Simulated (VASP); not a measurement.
Write the native input for VASP 6.6.1 that does the following.

```yaml
Task: single point
Functional: HSE06
Potentials_or_basis: VASP PAW PBE potentials, release 64 (Sn_d, Se)
Cutoff: 400 eV
k_mesh: 4 × 4 × 2
Occupations: gaussian, width 0.01 eV
Spin: no spin polarisation
Dipole_correction: no
Grid_for_exact_exchange_PRECFOCK: Normal
Further_INCAR_settings: ALGO = Normal; EDIFF = 1e-06; NBANDS = 28
Share_of_exact_exchange: 0.25
Screening_parameter: 0.2079 1/Å
```

The system is SnSe, a slab with vacuum.

```
Sn Se
1.0
     4.28533    0.00000    0.00000
     0.00000    4.28533    0.00000
     0.00000    0.00000   10.99069
Sn Se
2 2
Direct
  0.50000 0.00000 0.37223
  0.00000 0.50000 0.62777
  0.50000 0.00000 0.61604
  0.00000 0.50000 0.38396
```

One way to write it, as run:

POSCAR

```
SnSe
1.0
    4.2853274200      0.0000000000      0.0000000000
    0.0000000000      4.2853274200      0.0000000000
    0.0000000000      0.0000000000     10.9906921300
Sn Se
2 2
Direct
    0.5000000000      0.0000000000      0.3722291100
    1.0000000000      0.5000000000      0.6277708900
    0.5000000000      0.0000000000      0.6160394900
    1.0000000000      0.5000000000      0.3839605100
```

INCAR.step1

```
  ALGO = Normal
  EDIFF = 1E-5
  ENCUT = 400
  GGA = PE
  GGA_COMPAT = F
  ISIF = 2
  ISMEAR = 0
  LASPH = T
  LREAL = F
  LWAVE = T
  NBANDS = 28
  NELM = 120
  PREC = Accurate
  SIGMA = 0.01
```

INCAR.step2

```
  ALGO = Normal
  EDIFF = 1E-6
  ENCUT = 400
  GGA = PE
  GGA_COMPAT = F
  HFSCREEN = 0.2079
  ISIF = 2
  ISMEAR = 0
  ISTART = 1
  LASPH = T
  LCHARG = T
  LELF = T
  LHFCALC = T
  LREAL = F
  LVHAR = T
  LWAVE = F
  NBANDS = 28
  NELM = 120
  PREC = Accurate
  PRECFOCK = Normal
  SIGMA = 0.01
```

KPOINTS

```
k-points
0
Gamma
  4 4 2
```

Potentials or basis: VASP PAW PBE potentials, release 64 (Sn_d, Se).

Run with:

```bash
$ cat potpaw_PBE.64/Sn_d/POTCAR potpaw_PBE.64/Se/POTCAR > POTCAR
$ cp INCAR.step1 INCAR
$ mpirun -np 1 vasp_std > vasp.out
$ cp INCAR.step2 INCAR
$ mpirun -np 1 vasp_std > vasp.out
```

Results of the run:

- Largest force: 0.097 eV/Å
- Band gap on the k mesh: 2.16 eV (least direct gap 2.18 eV)

Caveat: there is no dipole correction, which matters where the two faces differ; the PAW data sets were made with another functional, which shifts forces and pressure a little; spin-orbit coupling is left out, which moves the levels of the heavy elements.

Wall time 42 min on 1 thread of AMD EPYC 7R13 Processor (Zen 3) (shared host), peak memory 0.37 GiB.
